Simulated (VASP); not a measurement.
Here is a VASP 6.6.1 calculation.

Contents of POSCAR:

```
Si4C3
1.0
    4.3600000000      0.0000000000      0.0000000000
    0.0000000000      4.3600000000      0.0000000000
    0.0000000000      0.0000000000      4.3600000000
Si C
4 3
Direct
    0.9973590000      0.0038560000      0.9874800000
    0.0060650000      0.5021360000      0.4975110000
    0.5061400000      0.0141010000      0.5130130000
    0.5141400000      0.5157040000      0.0037810000
    0.2500100000      0.2475510000      0.2584610000
    0.2453710000      0.7500110000      0.7373220000
    0.7534970000      0.2620720000      0.7499290000
```

The input INCAR.step1:

```
SYSTEM = Si4C3
ALGO     = Normal         ! electronic algorithm
EDIFF    = 1E-5           ! SCF threshold, eV
ENCUT    = 520            ! plane-wave cutoff, eV
GGA      = PE             ! functional
GGA_COMPAT= .FALSE.      
ISIF     = 2              ! what is computed and relaxed
ISMEAR   = 0              ! smearing method
LASPH    = .TRUE.         ! aspherical terms in the spheres
LCHARG   = .FALSE.        ! write CHGCAR
LREAL    = .FALSE.        ! projectors in reciprocal space
LWAVE    = .TRUE.         ! write WAVECAR
NBANDS   = 23             ! bands
NELM     = 120            ! most SCF steps
PREC     = Accurate       ! precision mode
SIGMA    = 0.01           ! smearing width, eV
```

File INCAR.step2:

```
SYSTEM = Si4C3
ALGO     = Normal         ! electronic algorithm
EDIFF    = 1E-6           ! SCF threshold, eV
ENCUT    = 520            ! plane-wave cutoff, eV
GGA      = PE             ! functional
GGA_COMPAT= .FALSE.      
HFSCREEN = 0.2079         ! screening, 1/A
ISIF     = 2              ! what is computed and relaxed
ISMEAR   = 0              ! smearing method
ISTART   = 1            
LASPH    = .TRUE.         ! aspherical terms in the spheres
LCHARG   = .FALSE.        ! write CHGCAR
LHFCALC  = .TRUE.         ! exact exchange
LREAL    = .FALSE.        ! projectors in reciprocal space
LWAVE    = .FALSE.        ! write WAVECAR
NBANDS   = 23             ! bands
NELM     = 120            ! most SCF steps
PREC     = Accurate       ! precision mode
PRECFOCK = Normal       
SIGMA    = 0.01           ! smearing width, eV
```

The input KPOINTS:

```
k-points
0
G
  2 2 2
  0 0 0
```

Potentials or basis: VASP PAW PBE potentials, release 64 (Si, C).

The run is started by

```bash
$ cat potpaw_PBE.64/Si/POTCAR potpaw_PBE.64/C/POTCAR > POTCAR
$ cp INCAR.step1 INCAR
$ mpirun -np 1 vasp_std > vasp.out
$ cp INCAR.step2 INCAR
$ mpirun -np 1 vasp_std > vasp.out
```

Task: What does it give for the largest force?

Result: 1.610 eV/Å.

Task: Estimate the pressure.

Result: -6.1 GPa.

Task: Estimate the band gap on the k mesh.

Result: Zero (bands 14 and 15 overlap by 2.53 eV).

Forces in eV/Å, atoms in the order of the input:
```
Si   0.662 -0.157  1.144
Si  -0.432 -0.032 -0.649
Si  -0.639 -0.663 -0.897
Si  -0.888 -0.073  0.739
C    0.376  0.198 -1.553
C    0.878  0.653  1.031
C    0.042  0.074  0.185
```

Caveat: the k points lie up to 0.72 Å⁻¹ apart, too coarse for converged energies and pressures of a metal; the PAW data sets were made with another functional, which shifts forces and pressure a little.

Run time: the HSE06 single point behind this (7 atoms in its input) took 7.1 min (wall time) on one MPI rank of Intel Xeon 8481C. The host was shared with other jobs.
